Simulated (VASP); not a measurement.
Wanted: the native input for a VASP 6.6.1 run.

- Task: single point
- Functional: PBE
- Potentials or basis: VASP PAW PBE potentials, release 64 (Ge_d)
- Cutoff: 520 eV
- k mesh: 18 × 18 × 18
- Occupations: gaussian, width 0.15 eV
- Spin: no spin polarisation
- Dipole correction: no
- Further INCAR settings: ALGO = Normal; EDIFF = 1e-06; NBANDS = 21

The structure of Ge lies in POSCAR:

```
Ge
1.0
    0.0000000000      2.9669508140      2.7941187278
    2.9669508140      0.0000000000      2.7941187278
    2.9669508140      2.9669508140      0.0000000000
Ge
2
Direct
    0.5000000000      0.5000000000      0.5000000000
    0.7500000000      0.7500000000      0.7500000000
```

This cell differs from its parent crystal: strain +0.030 along x and y, -0.030 along z.

The input as run:

INCAR

```
ALGO = Normal
EDIFF = 1E-6
ENCUT = 520
GGA = PE
ISIF = 2
ISMEAR = 0
LASPH = True
LCHARG = True
LELF = True
LREAL = False
LVHAR = True
LWAVE = False
NBANDS = 21
NELM = 80
PREC = Accurate
SIGMA = 0.15
```

KPOINTS

```
k-points
0
Gamma
  18 18 18
```

Potentials or basis: VASP PAW PBE potentials, release 64 (Ge_d).

Run with:

```sh
$ cat potpaw_PBE.64/Ge_d/POTCAR > POTCAR
$ mpirun -np 1 vasp_std > vasp.out
```

Results of the run:

- Pressure: -1.7 GPa
- Band gap on the k mesh: zero (bands 14 and 15 overlap by 0.15 eV)

Caveat: the cell differs from its parent crystal (strain +0.030 along x and y, -0.030 along z); semilocal functionals underestimate gaps, and a narrow one can read as zero.

It took 3 min on 1 thread of Intel(R) Xeon(R) 6975P-C (Granite Rapids), on a shared host, peak memory 0.47 GiB.
